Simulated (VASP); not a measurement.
PbSe: single point with PBEsol

Crystal: PbSe.

```
Pb Se
1.0
     5.24429    0.00000    0.00000
     0.00000    5.13940    0.00000
     0.00000    0.00000    3.99483
Pb Se
2 2
Direct
  0.50000 0.00000 0.34655
  0.00000 0.50000 0.65345
  0.00000 0.00000 0.00000
  0.50000 0.50000 0.00000
```

| Quantity | Value |
| --- | --- |
| Program | VASP 6.6.1 |
| Task | single point |
| Functional | PBEsol |
| Potentials or basis | VASP PAW PBE potentials, release 64 (Pb_d, Se) |
| Cutoff | 520 eV |
| k mesh | 6 × 6 × 8 |
| Occupations | gaussian, width 0.05 eV |
| Spin | no spin polarisation |

- Pressure: 1.3 GPa
- Largest force: 0.143 eV/Å
- Band gap on the k mesh: 0.13 eV (least direct gap 0.55 eV)

Forces in eV/Å, atoms in the order of the input:
```
Pb   0.000  0.000  0.094
Pb   0.000  0.000 -0.094
Se   0.000  0.000  0.143
Se   0.000  0.000 -0.143
```

Stress tensor (GPa, compression positive):
```
1.00 0.00 0.00
0.00 2.04 0.00
0.00 0.00 0.76
```

Levels at points of the mesh, in eV from the valence-band top:
| k point | band 17 | band 18 | band 19 | band 20 | band 21 | band 22 | band 23 | band 24 |
| --- | --- | --- | --- | --- | --- | --- | --- | --- |
| (0.00, 0.00, 0.00) | -1.58 | -1.41 | -1.36 | -0.26 | 2.32 | 4.56 | 4.68 | 4.72 |
| (0.50, 0.00, 0.00) | -1.35 | -1.35 | -0.44 | -0.44 | 1.84 | 1.84 | 4.85 | 4.85 |
| (0.00, 0.50, 0.00) | -1.30 | -1.30 | -0.36 | -0.36 | 1.97 | 1.97 | 4.81 | 4.81 |
| (0.50, 0.50, 0.00) | -0.49 | -0.49 | -0.13 | -0.13 | 0.58 | 0.58 | 3.37 | 3.37 |
| (0.00, 0.00, 0.50) | -2.02 | -1.44 | -1.26 | -1.16 | 0.61 | 0.64 | 0.75 | 0.91 |
| (0.50, 0.00, 0.50) | -2.36 | -2.36 | -1.48 | -1.48 | 1.94 | 1.94 | 2.75 | 2.75 |
| (0.00, 0.50, 0.50) | -2.33 | -2.33 | -1.67 | -1.67 | 1.84 | 1.84 | 3.04 | 3.04 |
| (0.50, 0.50, 0.50) | -3.84 | -3.84 | 0.00 | 0.00 | 4.34 | 4.34 | 4.48 | 4.48 |

Wall time 2.4 min on 1 thread of Intel(R) Xeon(R) Platinum 8488C (Sapphire Rapids), with other jobs on the host, peak memory 0.35 GiB.

Caveat: the PAW data sets were made with another functional, which shifts forces and pressure a little; spin-orbit coupling is left out, which moves the levels of the heavy elements. A k mesh can miss the band edges.
